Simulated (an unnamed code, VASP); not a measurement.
# Two plane-wave programs on ZrMo59S119

```
Mo S Zr
1.0
    15.61164    0.00000    0.00000
     0.00000   16.22410    0.00000
     0.00000    0.00000   12.08270
Mo S Zr
59 119 1
Direct
  0.00022 0.22235 0.24815
  0.10016 0.05592 0.24857
  0.99999 0.11118 0.74918
  0.10002 0.27782 0.74927
  0.00104 0.55612 0.24841
  0.10035 0.38933 0.24819
  0.99998 0.44442 0.74939
  0.09998 0.61098 0.74984
  0.00037 0.88922 0.24916
  0.10022 0.72270 0.24966
  0.99990 0.77773 0.74968
  0.09996 0.94444 0.74955
  0.20044 0.22264 0.24817
  0.29985 0.05508 0.24855
  0.19999 0.11114 0.74941
  0.30005 0.27785 0.74960
  0.20034 0.55630 0.24961
  0.30084 0.38990 0.24936
  0.20009 0.44444 0.74978
  0.30012 0.61111 0.75014
  0.19986 0.88915 0.24966
  0.30010 0.72226 0.25318
  0.19998 0.77772 0.75005
  0.30001 0.94443 0.74986
  0.39976 0.22125 0.24873
  0.49975 0.05441 0.24861
  0.39996 0.11121 0.74957
  0.49998 0.27791 0.74963
  0.39910 0.55926 0.25799
  0.49941 0.38748 0.25031
  0.40013 0.44454 0.74995
  0.49993 0.61115 0.75006
  0.39937 0.88837 0.24982
  0.49616 0.72089 0.25808
  0.40001 0.77766 0.75017
  0.49998 0.94444 0.74990
  0.59981 0.22061 0.24855
  0.69980 0.05418 0.24836
  0.59994 0.11127 0.74945
  0.69993 0.27793 0.74933
  0.70016 0.38654 0.24807
  0.59988 0.44445 0.74992
  0.69994 0.61123 0.75002
  0.59931 0.88717 0.24960
  0.70059 0.72303 0.25052
  0.59994 0.77767 0.75003
  0.69992 0.94449 0.74965
  0.80016 0.22097 0.24817
  0.90031 0.05529 0.24853
  0.79996 0.11126 0.74920
  0.89995 0.27787 0.74911
  0.80194 0.55637 0.24813
  0.89993 0.38898 0.24793
  0.79985 0.44453 0.74941
  0.89989 0.61108 0.74964
  0.80044 0.88912 0.24908
  0.90076 0.72283 0.24900
  0.79988 0.77776 0.74979
  0.89990 0.94448 0.74942
  0.00004 0.22232 0.61904
  0.10006 0.05551 0.61926
  0.00013 0.11151 0.37849
  0.10024 0.27814 0.37802
  0.99994 0.22230 0.87920
  0.09991 0.05567 0.87943
  0.00019 0.11115 0.11838
  0.10039 0.27816 0.11829
  0.99999 0.55563 0.61947
  0.10015 0.38904 0.61933
  0.00006 0.44451 0.37801
  0.09993 0.61132 0.37935
  0.99989 0.55544 0.87968
  0.09994 0.38884 0.87953
  0.00033 0.44484 0.11831
  0.10140 0.61198 0.11892
  0.99997 0.88881 0.61947
  0.10004 0.72215 0.61984
  0.00020 0.77832 0.37949
  0.09993 0.94525 0.37926
  0.99989 0.88896 0.87958
  0.09987 0.72217 0.87991
  0.00071 0.77822 0.11906
  0.10034 0.94449 0.11902
  0.20013 0.22230 0.61929
  0.30004 0.05547 0.61950
  0.20017 0.11160 0.37838
  0.30011 0.27801 0.37851
  0.19996 0.22228 0.87946
  0.29994 0.05567 0.87966
  0.20027 0.11126 0.11844
  0.30090 0.27890 0.11871
  0.20014 0.55561 0.61989
  0.30019 0.38908 0.61965
  0.20011 0.44458 0.37848
  0.29779 0.61098 0.38401
  0.20007 0.55551 0.88006
  0.30015 0.38893 0.87995
  0.20108 0.44537 0.11906
  0.30433 0.61269 0.12220
  0.20007 0.88878 0.61978
  0.30000 0.72220 0.62003
  0.19887 0.77875 0.38083
  0.29966 0.94488 0.37951
  0.19989 0.88896 0.87990
  0.30005 0.72216 0.88034
  0.20115 0.77747 0.12085
  0.29997 0.94345 0.11896
  0.40001 0.22232 0.61942
  0.49992 0.05549 0.61954
  0.39984 0.11024 0.37867
  0.49973 0.27584 0.37895
  0.40001 0.22229 0.87973
  0.50000 0.05570 0.87967
  0.39989 0.11030 0.11854
  0.49941 0.27704 0.11945
  0.40013 0.55573 0.62001
  0.50004 0.38902 0.61958
  0.39991 0.44452 0.38118
  0.40022 0.55568 0.88061
  0.49997 0.38890 0.88014
  0.40307 0.45095 0.12349
  0.49555 0.61338 0.38992
  0.40001 0.88876 0.61997
  0.49991 0.72207 0.62005
  0.39900 0.77970 0.38404
  0.49990 0.94379 0.37891
  0.40000 0.88885 0.88013
  0.49995 0.72198 0.88064
  0.40073 0.77351 0.12234
  0.49962 0.94273 0.11922
  0.59988 0.22240 0.61927
  0.69986 0.05554 0.61935
  0.59991 0.10966 0.37859
  0.70033 0.27597 0.37820
  0.60004 0.22238 0.87961
  0.70002 0.05573 0.87944
  0.59971 0.10965 0.11838
  0.69999 0.27586 0.11835
  0.59989 0.55567 0.61996
  0.69973 0.38911 0.61932
  0.60081 0.44069 0.38122
  0.70347 0.61189 0.38142
  0.59978 0.55565 0.88038
  0.70000 0.38887 0.87972
  0.59874 0.44029 0.11609
  0.70288 0.61392 0.11613
  0.59987 0.88872 0.61979
  0.69993 0.72217 0.61972
  0.59962 0.77742 0.38152
  0.69962 0.94365 0.37888
  0.60002 0.88882 0.88002
  0.69994 0.72228 0.88022
  0.59552 0.77160 0.12350
  0.69921 0.94247 0.11886
  0.79988 0.22238 0.61901
  0.89994 0.05556 0.61916
  0.79990 0.11015 0.37834
  0.89999 0.27774 0.37793
  0.80000 0.22235 0.87929
  0.89996 0.05571 0.87929
  0.79992 0.10984 0.11838
  0.89997 0.27757 0.11827
  0.79976 0.55578 0.61947
  0.89986 0.38910 0.61910
  0.79958 0.44449 0.37687
  0.90134 0.61135 0.37851
  0.79997 0.55553 0.87983
  0.89989 0.38890 0.87937
  0.79945 0.44462 0.11899
  0.90149 0.61195 0.11849
  0.79983 0.88883 0.61951
  0.89983 0.72219 0.61955
  0.80104 0.77857 0.37937
  0.90034 0.94475 0.37912
  0.79996 0.88899 0.87972
  0.89986 0.72218 0.87983
  0.79999 0.77826 0.11968
  0.90036 0.94425 0.11875
  0.59561 0.55776 0.24859
```

Alike in both runs: functional PBE; k mesh 1 × 1 × 1; occupations fermi-dirac, width 0.01 eV; no spin polarisation.

The unnamed code relaxed the structure, and its values are those at the end. VASP's run is a single point on that final structure, the one shown.

|  | VASP | unnamed code |
| --- | --- | --- |
| version | VASP 6.6.1 | unnamed code |
| potentials or method | VASP PAW PBE potentials, release 64 (Mo_sv, S, Zr_sv) | plane-wave PAW DFT |
| plane-wave cutoff (eV) | 400 | 420 |
| valence electrons in the cell | 1552 | 1552 |

The unnamed code gave:

* rms of the force components (eV/Å): 0.002

Q: What did VASP give for the same quantities?

A: rms of the force components (eV/Å): 0.006.

With one functional, cell and mesh, what is left measures potentials, basis and numerics.

How long it took:

|  | unnamed code | VASP |
| --- | --- | --- |
| wall time | 12 s | not given |
| run on | 4 threads | 1 MPI rank |
| processor | AMD EPYC 7R13 (Zen 3) | AMD EPYC 7R13 (Zen 3) |
| GPUs | 1 NVIDIA H100 GPU | 1 NVIDIA H100 GPU |
| launch command | not recorded | `mpirun -np 1 vasp_gam > vasp.out` |

Each time is that of a single run on a host shared with other jobs, which can slow it. The unnamed code's time covers its whole relaxation, of 5 steps. The unnamed code was a development build. These times show the scale of the cost.
